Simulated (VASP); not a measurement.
# Ca2C (Fm-3m) in VASP: further runs, part 2 of 2

VASP 6.6.1. The steps go on from the part before.

## (3) Single point, PBE

This run uses another cell than the first one, of 20.67 Å³/atom.

INCAR

```
SYSTEM = Ca2C
ALGO     = Normal         ! electronic algorithm
EDIFF    = 1E-6           ! SCF threshold, eV
ENCUT    = 520            ! plane-wave cutoff, eV
GGA      = PE             ! functional
ISIF     = 2              ! what is computed and relaxed
ISMEAR   = -1             ! smearing method
LASPH    = .True.         ! aspherical terms in the spheres
LCHARG   = .False.        ! write CHGCAR
LREAL    = .False.        ! projectors in reciprocal space
LWAVE    = .False.        ! write WAVECAR
NBANDS   = 19             ! bands
NELM     = 60             ! most SCF steps
PREC     = Accurate       ! precision mode
SIGMA    = 0.02           ! smearing width, eV
```

KPOINTS

```
k-points
0
Gamma
  8 8 8
  0 0 0
```

POSCAR

```
Ca2C
1.0
    0.0000000000      3.1417802677      3.1417802677
    3.1417802677      0.0000000000      3.1417802677
    3.1417802677      3.1417802677      0.0000000000
C Ca
1 2
Direct
    0.0000000000      0.0000000000      0.0000000000
    0.2500000000      0.2500000000      0.2500000000
    0.7500000000      0.7500000000      0.7500000000
```

Potentials or basis: VASP PAW PBE potentials, release 64 (C, Ca_sv).

Command:

```
$ cat potpaw_PBE.64/C/POTCAR potpaw_PBE.64/Ca_sv/POTCAR > POTCAR
$ mpirun -np 1 vasp_std > vasp.out
```

OUTCAR:

```text
SYSTEM = Ca2C
   EDIFF = 1E-6
   ENCUT = 520
   GGA = PE
   ISIF = 2
   ISMEAR = -1
   LASPH = .True.
   LREAL = .False.
   NELM = 60
   PREC = Accurate

 ion  position               nearest neighbor table
   1  0.000  0.000  0.000-
   2  0.250  0.250  0.250-   3 3.14   3 3.14   3 3.14   3 3.14   3 3.14   3 3.14
   3  0.750  0.750  0.750-   2 3.14   2 3.14   2 3.14   2 3.14   2 3.14   2 3.14

  LATTYP: Found a face centered cubic cell.
 ALAT       =     6.2835605354

  Lattice vectors:

 A1 = (   0.0000000000,   3.1417802677,   3.1417802677)
 A2 = (   3.1417802677,   0.0000000000,   3.1417802677)
 A3 = (   3.1417802677,   3.1417802677,   0.0000000000)

Analysis of symmetry for initial positions (statically):
=====================================================================
 Subroutine PRICEL returns:
 Original cell was already a primitive cell.

 Routine SETGRP: Setting up the symmetry group for a
 face centered cubic supercell.

 Subroutine GETGRP returns: Found 48 space group operations
 (whereof 48 operations were pure point group operations)
 out of a pool of 48 trial point group operations.

The static configuration has the point symmetry O_h .

Analysis of symmetry for dynamics (positions and initial velocities):
=====================================================================
 Subroutine PRICEL returns:
 Original cell was already a primitive cell.

 Routine SETGRP: Setting up the symmetry group for a
 face centered cubic supercell.

 Subroutine GETGRP returns: Found 48 space group operations
 (whereof 48 operations were pure point group operations)
 out of a pool of 48 trial point group operations.

The dynamic configuration has the point symmetry O_h .

 Subroutine INISYM returns: Found 48 space group operations
 (whereof 48 operations are pure point group operations),
 and found     1 'primitive' translations

----------------------------------------------------------------------------------------
[... 113 lines left out ...]
   IMIX   =      4    mixing-type and parameters
     AMIX     =   0.40;   BMIX     =  1.00
     AMIX_MAG =   1.60;   BMIX_MAG =  1.00
  volume/ion in A,a.u.               =      20.67       139.52
  Fermi-wavevector in a.u.,A,eV,Ry     =   1.192961  2.254369 19.363200  1.423155
  Thomas-Fermi vector in A             =   2.328986
   LORBIT       =      0    0 simple, 1 ext, 2 COOP (PROOUT), +10 PAW based schemes
   GGA     = PE    functional components
   LHFCALC =     F    Hartree Fock is set to
   AEXX    =    0.0000 exact exchange contribution
   IVDW    =     0    specifies the selected vdW correction
   LEPSILON=     F    determine dielectric tensor
   LRPA    =     F    only Hartree local field effects (RPA)
 non-spin polarized calculation
  energy-cutoff  :      520.00
  volume of cell :       62.02
 maximum number of plane-waves:      1700
 NGX is ok and might be reduce to    36

 number of electron      24.0000002 magnetization

 Free energy of the ion-electron system (eV)
  ---------------------------------------------------
  ext. energy  EPLUGINS =         0.00000000
  ---------------------------------------------------
  free energy    TOTEN  =       -12.06489494 eV

  energy without entropy =      -12.06487406  energy(sigma->0) =      -12.06488450

 E-fermi :   3.2982     XC(G=0):  -9.4377

 val. band max:        3.1804522662   @ k =   0.5000   0.5000   0.0000
 cond. band min:       3.3984043862   @ k =   0.5000   0.5000   0.0000
 fundamental gap:      0.2179521200
 Fermi energy:         3.2981808359

 k-point     1 :       0.0000    0.0000    0.0000
  band No.  band energies     occupation
      1     -37.1440      2.00000
      2     -36.9406      2.00000
      3     -18.3057      2.00000
      4     -18.3057      2.00000
      5     -18.3057      2.00000
      6     -17.8847      2.00000
[... 505 lines left out ...]
      6     -18.1207      2.00000
[... 11 lines left out ...]
     18       8.0784      0.00000
     19       8.5081      0.00000

 [... further k-points ...]

------------------------ aborting loop because EDIFF is reached ----------------------------------------

  FORCE on cell =-STRESS in cart. coord.  units (eV):
  Direction    XX          YY          ZZ          XY          YZ          ZX
  --------------------------------------------------------------------------------------
  -------------------------------------------------------------------------------------
  Total        0.0872543      0.0872543      0.0872543     -0.0000000     -0.0000000      0.0000000
  in kB        2.2539274      2.2539274      2.2539274     -0.0000000     -0.0000000      0.0000000
  external PRESSURE =       2.2539274 kB  Pullay stress =       0.0000000 kB

 VOLUME and BASIS-vectors are now :
 -----------------------------------------------------------------------------
  energy-cutoff  :      520.00
  volume of cell :       62.02
      direct lattice vectors                 reciprocal lattice vectors
     0.000000000  3.141780268  3.141780268    -0.159145439  0.159145439  0.159145439
     3.141780268  0.000000000  3.141780268     0.159145439 -0.159145439  0.159145439
     3.141780268  3.141780268  0.000000000     0.159145439  0.159145439 -0.159145439

 POSITION                                       TOTAL-FORCE (eV/Angst)
 -----------------------------------------------------------------------------------
      0.00000      0.00000      0.00000         0.000000     -0.000000      0.000000
      1.57089      1.57089      1.57089         0.000000      0.000000      0.000000
      4.71267      4.71267      4.71267        -0.000000     -0.000000     -0.000000
 -----------------------------------------------------------------------------------
    total drift:                                0.000000      0.000000      0.000000

  FREE ENERGIE OF THE ION-ELECTRON SYSTEM (eV)
  ---------------------------------------------------
  free  energy   TOTEN  =       -12.0648949387 eV

  energy  without entropy=      -12.0648740644  energy(sigma->0) =      -12.06488450
```

stdout:

```text
POSCAR found type information on POSCAR C Ca
 POSCAR found :  2 types and       3 ions
 scaLAPACK will be used
 LDA part: xc-table for (Slater+PW92), standard interpolation
 POSCAR, INCAR and KPOINTS ok, starting setup
 FFT: planning ... GRIDC
 FFT: planning ... GRID_SOFT
 FFT: planning ... GRID
 WAVECAR not read
 entering main loop
```

Wall time 49 s (1 thread of Intel Xeon Platinum 8488C (Sapphire Rapids), shared host); peak memory 0.21 GiB.

What came out:

```
Free energy            : -12.0649 eV
Pressure               : 0.2 GPa
Band gap on the k mesh : 0.22 eV
```

Caveat: the structure was generated, so it needn't be the stable form of Ca2C; semilocal functionals underestimate gaps, and a narrow one can read as zero. A k mesh can miss the band edges.

## (4) Single point, r2SCAN

POSCAR

```
Ca2C
1.0
    0.0000000000      3.1285803954      3.1285803954
    3.1285803954      0.0000000000      3.1285803954
    3.1285803954      3.1285803954      0.0000000000
C Ca
1 2
Direct
    0.0000000000      0.0000000000      0.0000000000
    0.2500000000      0.2500000000      0.2500000000
    0.7500000000      0.7500000000      0.7500000000
```

INCAR.step1

```
  PREC = Accurate
  ENCUT = 520
  ISMEAR = 0
  SIGMA = 0.01
  LREAL = F
  LASPH = T
  NELM = 80
  NBANDS = 19
  GGA = PE
  ALGO = Normal
  EDIFF = 1E-4
  LWAVE = T
  LCHARG = F
```

INCAR.step2

```
  PREC = Accurate
  ENCUT = 520
  EDIFF = 1E-7
  ISMEAR = 0
  SIGMA = 0.01
  LREAL = F
  LASPH = T
  NELM = 80
  ALGO = Normal
  ISIF = 2
  LWAVE = F
  LCHARG = F
  METAGGA = R2SCAN
  LMIXTAU = T
  NBANDS = 19
  ISTART = 1
```

KPOINTS

```
regular mesh
0
Gamma
  8 8 8
```

Command:

```
$ cat potpaw_PBE.64/C/POTCAR potpaw_PBE.64/Ca_sv/POTCAR > POTCAR
$ cp INCAR.step1 INCAR
$ mpirun -np 1 vasp_std > vasp.out
$ cp INCAR.step2 INCAR
$ mpirun -np 1 vasp_std > vasp.out
```

Run time: 3.8 min. Hardware: 1 thread of Intel Xeon Platinum 8488C (Sapphire Rapids), shared host; peak memory 0.23 GiB.

Results (log left out):

```
Free energy            : -23.3023 eV
Pressure               : 0.4 GPa
Band gap on the k mesh : 0.40 eV
```

Levels at points of the mesh, in eV from the valence-band top:
```tsv
k point	band 9	band 10	band 11	band 12	band 13	band 14	band 15	band 16
(0.00, 0.00, 0.00)	-8.94	-1.09	-1.09	-1.09	1.11	2.20	2.20	6.32
(0.50, 0.00, 0.00)	-8.34	-1.94	-0.42	-0.42	3.05	3.34	3.34	4.71
(0.50, 0.50, 0.00)	-8.20	-1.98	0.00	0.00	0.40	2.94	3.12	5.20
```

Caveat: the structure was generated, so it needn't be the stable form of Ca2C; semilocal functionals underestimate gaps, and a narrow one can read as zero; the PAW data sets were made with another functional, which shifts forces and pressure a little. A k mesh can miss the band edges.

## (5) The runs side by side

| level | potentials or basis | cell | smearing | gap on the mesh (eV) | pressure (GPa) |
| --- | --- | --- | --- | --- | --- |
| LDA | VASP PAW LDA potentials, release 64 (C, Ca_sv) | a = 4.424 Å, angles 60.0°, 3 atoms | gaussian 0.01 eV | 0.19 | -3.5 |
| PBE | VASP PAW PBE potentials, release 64 (C, Ca_sv) | a = 4.443 Å, angles 60.0°, 3 atoms | fermi-dirac 0.02 eV | 0.22 | 0.2 |
| r2SCAN | VASP PAW PBE potentials, release 64 (C, Ca_sv) | a = 4.424 Å, angles 60.0°, 3 atoms | gaussian 0.01 eV | 0.40 | 0.4 |

Alike in all rows: task single point; no spin polarisation; k mesh 8 × 8 × 8; cutoff (eV) 520.

Caveats: the structure was generated, so it needn't be the stable form of Ca2C; semilocal functionals underestimate gaps, and a narrow one can read as zero; the cell stands under tension (at least some runs); the PAW data sets were made with another functional, which shifts forces and pressure a little (at least some runs).

Total energies depend on the potentials used, so only differences within one code and one set of settings carry meaning.
